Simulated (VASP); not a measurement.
Set up this calculation in VASP 6.6.1, as the native input.

```yaml
Task: electric field gradients
Functional: r2SCAN
Potentials_or_basis: VASP PAW PBE potentials, release 64 (B)
Cutoff: 460 eV
k_mesh: 16 × 16 × 16
Occupations: fermi-dirac, width 0.08 eV
Spin: no spin polarisation
Dipole_correction: no
Further_INCAR_settings: ALGO = Normal; EDIFF = 1e-08; NBANDS = 8
```

Crystal: B.

```
B
1.0
     0.00000    1.43242    1.43242
     1.43242    0.00000    1.43242
     1.43242    1.43242    0.00000
B
1
Cartesian
  0.0000 0.0000 0.0000
```

One way to write it, as run:

POSCAR

```
B
1.0
    0.0000000000      1.4324167111      1.4324167111
    1.4324167111      0.0000000000      1.4324167111
    1.4324167111      1.4324167111      0.0000000000
B
1
Direct
    0.0000000000      0.0000000000      0.0000000000
```

INCAR.step1

```
PREC = Accurate
ENCUT = 460
ISMEAR = -1
SIGMA = 0.08
LREAL = F
LASPH = T
NELM = 120
NBANDS = 8
GGA = PE
ALGO = Normal
EDIFF = 1E-5
LWAVE = T
LCHARG = F
GGA_COMPAT = F
```

INCAR.step2

```
PREC = Accurate
ENCUT = 460
EDIFF = 1E-8
ISMEAR = -1
SIGMA = 0.08
LREAL = F
LASPH = T
NELM = 120
ALGO = Normal
ISIF = 2
LWAVE = F
LCHARG = F
METAGGA = R2SCAN
LMIXTAU = T
LEFG = T
NBANDS = 8
ISTART = 1
GGA_COMPAT = F
```

KPOINTS

```
Automatic mesh
0
Gamma
  16 16 16
```

Potentials or basis: VASP PAW PBE potentials, release 64 (B).

Command:

```console
$ cat potpaw_PBE.64/B/POTCAR > POTCAR
$ cp INCAR.step1 INCAR
$ mpirun -np 1 vasp_std > vasp.out
$ cp INCAR.step2 INCAR
$ mpirun -np 1 vasp_std > vasp.out
```

It gave:

The pressure is -3.3 GPa.

Caveat: without QUAD_EFG the Cq values of the log hold for a quadrupole moment of 1 mb, not for the nuclei; the PAW data sets were made with another functional, which shifts forces and pressure a little.

It took 25 s on 1 thread of Intel Xeon 8259CL, with other jobs on the host, peak memory 0.11 GiB.
